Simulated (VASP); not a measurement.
Set up this calculation in VASP 6.6.1, as the native input.

```
Task                   : single point
Functional             : r2SCAN
Potentials or basis    : VASP PAW PBE potentials, release 64 (Ba_sv, O_h)
Cutoff                 : 1480 eV
k mesh                 : 8 × 8 × 8
Occupations            : gaussian, width 0.02 eV
Spin                   : no spin polarisation
Dipole correction      : no
Further INCAR settings : ALGO = Normal; EDIFF = 1e-06; NBANDS = 15
```

BaO:

```
Ba O
1.0
     0.00000    2.74505    2.74505
     2.74505    0.00000    2.74505
     2.74505    2.74505    0.00000
Ba O
1 1
Direct
  0.00000 0.00000 0.00000
  0.50000 0.50000 0.50000
```

The input as run:

POSCAR

```
BaO
1.0
    0.0000000000      2.7450539707      2.7450539707
    2.7450539707      0.0000000000      2.7450539707
    2.7450539707      2.7450539707      0.0000000000
Ba O
1 1
Direct
    0.0000000000      0.0000000000      0.0000000000
    0.5000000000      0.5000000000      0.5000000000
```

INCAR.step1

```
ALGO = Normal ; EDIFF = 1E-5
ENCUT = 1480 ; GGA = PE
GGA_COMPAT = False ; ISMEAR = 0
LASPH = True ; LCHARG = False
LREAL = False ; LWAVE = True
NBANDS = 15 ; NELM = 120
PREC = Accurate ; SIGMA = 0.02
```

INCAR.step2

```
ALGO = Normal ; EDIFF = 1E-6
ENCUT = 1480 ; GGA_COMPAT = False
ISIF = 2 ; ISMEAR = 0
ISTART = 1 ; LASPH = True
LCHARG = False ; LMIXTAU = True
LREAL = False ; LWAVE = False
METAGGA = R2SCAN ; NBANDS = 15
NELM = 120 ; PREC = Accurate
SIGMA = 0.02
```

KPOINTS

```
k-points
0
Gamma
  8 8 8
```

Potentials or basis: VASP PAW PBE potentials, release 64 (Ba_sv, O_h).

Command:

```console
$ cat potpaw_PBE.64/Ba_sv/POTCAR potpaw_PBE.64/O_h/POTCAR > POTCAR
$ cp INCAR.step1 INCAR
$ mpirun -np 1 vasp_std > vasp.out
$ cp INCAR.step2 INCAR
$ mpirun -np 1 vasp_std > vasp.out
```

Results of the run:

```
Pressure               : 4.2 GPa
Band gap on the k mesh : 2.21 eV
```

Caveat: the cell stands under pressure; the PAW data sets were made with another functional, which shifts forces and pressure a little; spin-orbit coupling is left out, which moves the levels of the heavy elements.

Wall time 3.6 min on 1 thread of AMD EPYC 9R45 96-Core Processor (Zen 5) (shared host), peak memory 0.43 GiB.
